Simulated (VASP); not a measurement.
The system is Be3Te2S.

```
Be Te S
1.0
     4.49258    0.00000    0.00000
     0.00000    4.49258    0.00000
     0.00000    0.00000    6.65156
Be Te S
3 2 1
Direct
  0.00000 0.00000 0.50000
  0.50000 0.50000 0.50000
  0.50000 0.50000 0.00000
  0.00000 0.50000 0.50000
  0.50000 0.00000 0.50000
  0.00000 0.00000 0.00000
```

The cell was generated, and may not be a known phase.

| Property | Result |
| --- | --- |
| Program | VASP 6.6.1 |
| Task | relaxation of cell and atoms |
| Functional | PBE |
| Potentials or basis | VASP PAW PBE potentials, release 64 (Be, Te, S) |
| Cutoff | 600 eV |
| k mesh | 3 × 3 × 2 |
| Occupations | gaussian, width 0.15 eV |
| Spin | no spin polarisation |

At the start: pressure 10.9 GPa; volume 22.38 Å³/atom.

Q: How do energy, volume and symmetry change on relaxing?

A: Over 14 steps the energy falls by 767.5 meV/atom and the volume is 19.49 Å³/atom (-12.9 %); space group P4/mmm (No. 123, to 0.1 Å) before and after.

The path:
| step | energy change (eV) | largest force (eV/Å) | pressure (GPa) | volume (Å³) |
| --- | --- | --- | --- | --- |
| 1 | 0.0000 | 0.0000 | 10.89 | 134.25 |
| 2 | -1.2215 | 0.0000 | -3.83 | 164.92 |
| 3 | -1.2773 | 0.0000 | -1.82 | 157.63 |
| 4 | -1.2780 | 0.0000 | -2.01 | 158.24 |
| 5 | -1.4932 | 0.0000 | -2.22 | 152.71 |
| 6 | -2.6816 | 0.0000 | -2.74 | 135.81 |
| 7 | -4.1110 | 0.0000 | 11.17 | 100.66 |
| 8 | -4.2825 | 0.0000 | 0.82 | 115.27 |
| 9 | -4.3966 | 0.0000 | 3.42 | 110.23 |
| 10 | -4.4049 | 0.0000 | 4.40 | 108.57 |
| 11 | -4.5035 | 0.0000 | 4.26 | 108.85 |
| 12 | -4.5059 | 0.0000 | 4.39 | 108.89 |
| 13 | -4.5877 | 0.0000 | 1.72 | 113.26 |
| 14 | -4.6048 | 0.0000 | -0.17 | 116.94 |

Final structure:
```xyz
6
Lattice="5.2765 0.0000 0.0000 0.0000 5.2765 0.0000 0.0000 0.0000 4.2000" Properties=species:S:1:pos:R:3 pbc="T T T"
Be    0.0000    0.0000    2.1000
Be    2.6383    2.6383    2.1000
Be    2.6383    2.6383    0.0000
Te    0.0000    2.6383    2.1000
Te    2.6383    0.0000    2.1000
S     0.0000    0.0000    0.0000
```

Caveat: the k points lie up to 0.75 Å⁻¹ apart in the final cell, too coarse for converged energies and pressures of a metal; a cell axis changed by over 15 % at a fixed basis, so the end point is rough.

Time and hardware: the PBE cell relaxation behind this (6 atoms in its input) needed 4.9 min of wall time on one MPI rank of Intel Xeon 8481C. Command: `mpirun -np 1 vasp_std > vasp.out`. The host was shared with other jobs.
